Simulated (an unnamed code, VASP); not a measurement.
**ZnAs2I2 in VASP and in the unnamed code**

```
I As Zn
1.0
     4.95784    0.00000    0.00000
    -2.47892    4.29362    0.00000
     0.00000    0.00000    7.94899
I As Zn
2 2 1
Direct
  0.33330 0.66670 0.36944
  0.66670 0.33330 0.63056
  0.33330 0.66670 0.76793
  0.66670 0.33330 0.23207
  0.00000 0.00000 0.00000
```

Alike in both runs: task single point; functional RPBE; k mesh 4 × 4 × 3; no spin polarisation.

```csv
,VASP,unnamed code
version,VASP 6.6.1,unnamed code
potentials or method,"VASP PAW PBE potentials, release 64 (I, As, Zn)",PAW plane waves
plane-wave cutoff (eV),520,420
occupations,"fermi-dirac, width 0.1 eV",fermi-dirac
valence electrons in the cell,36,76
```

The unnamed code gave:

- gap on the k mesh at the Fermi level (eV): none
- pressure (GPa): -0.5
- traceless stress, the component that is largest in VASP (GPa): 0.22
- rms of the force components (eV/Å): 0.429

Question: Estimate VASP's values.

Answer: gap on the k mesh at the Fermi level (eV): none; pressure (GPa): -0.5; traceless stress, the component that is largest in VASP (GPa): 0.23; rms of the force components (eV/Å): 0.427.

VASP's potentials were made for PBE, not for RPBE. Atom by atom the forces differ by 0.003 eV/Å (rms over components). A gap of «none» marks a metal or a gap that the smearing closes. VASP's potentials hold 36 valence electrons a cell and the unnamed code's 76, so a difference there can come from the potentials and not from the codes. The unnamed code's warnings: structure snapped to symmetry.

The k mesh is coarse, so the values compare programs but aren't converged. Neither program's run includes spin-orbit coupling.
